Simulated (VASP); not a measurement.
A run of VASP 6.6.1 is set up as follows.

Contents of INCAR:

```
SYSTEM = Mg3TiN3
PREC = Accurate
ENCUT = 800
EDIFF = 1E-7
ISMEAR = 0
SIGMA = 0.15
LREAL = .FALSE.
LASPH = .TRUE.
NELM = 300
ALGO = All
ISIF = 3
LWAVE = .FALSE.
LCHARG = .FALSE.
ISPIN = 2
MAGMOM = 0 0 0 0 0 0 1 1 0 0 0 0 0 0
LORBIT = 11
LMAXMIX = 4
GGA = PE
IBRION = 2
NSW = 36
EDIFFG = -0.08
GGA_COMPAT = .FALSE.
NELMIN = 4
ISEARCH = 1
KPAR = 4
```

Contents of KPOINTS:

```
Automatic mesh
0
G
  2 2 3
  0 0 0
```

File POSCAR:

```
Mg3TiN3
1.0
    6.5700000000      0.0000000000      0.0000000000
   -3.2850000000      5.6897869000      0.0000000000
    0.0000000000      0.0000000000      4.9000000000
Mg Ti N
6 2 6
Direct
    0.0800000000      0.3500000000      0.7500000000
    0.6500000000      0.7300000000      0.7500000000
    0.2700000000      0.9200000000      0.7500000000
    0.7300000000      0.0800000000      0.2500000000
    0.3500000000      0.2700000000      0.2500000000
    0.9200000000      0.6500000000      0.2500000000
    0.6666666700      0.3333333300      0.7500000000
    0.3333333300      0.6666666700      0.2500000000
    0.3860000000      0.3330000000      0.7500000000
    0.6670000000      0.0530000000      0.7500000000
    0.9470000000      0.6140000000      0.7500000000
    0.0530000000      0.3860000000      0.2500000000
    0.6140000000      0.6670000000      0.2500000000
    0.3330000000      0.9470000000      0.2500000000
```

Potentials or basis: VASP PAW PBE potentials, release 64 (Mg, Ti_sv, N).

Command:

```bash
$ cat potpaw_PBE.64/Mg/POTCAR potpaw_PBE.64/Ti_sv/POTCAR potpaw_PBE.64/N/POTCAR > POTCAR
$ mpirun -np 4 vasp_std > vasp.out
```

(1) Estimate the relaxed volume.

(2) Predict the relaxed cell.

(3) Predict the net moment.

## Answers

(1) 13.59 Å³/atom.

(2) a = 7.143 Å, b = 7.143 Å, c = 4.307 Å, α = 90.00°, β = 90.00°, γ = 120.00°.

(3) 0.67 μB per cell.

Caveat: the k points lie up to 0.51 Å⁻¹ apart in the final cell; a moment this small can come from the mesh or the smearing.

Time and hardware: the PBE cell relaxation behind this (14 atoms in its input) took 64 min of wall time on 4 MPI ranks of Intel Xeon Platinum 8488C (Sapphire Rapids). The host was shared with other jobs, which can slow a run.
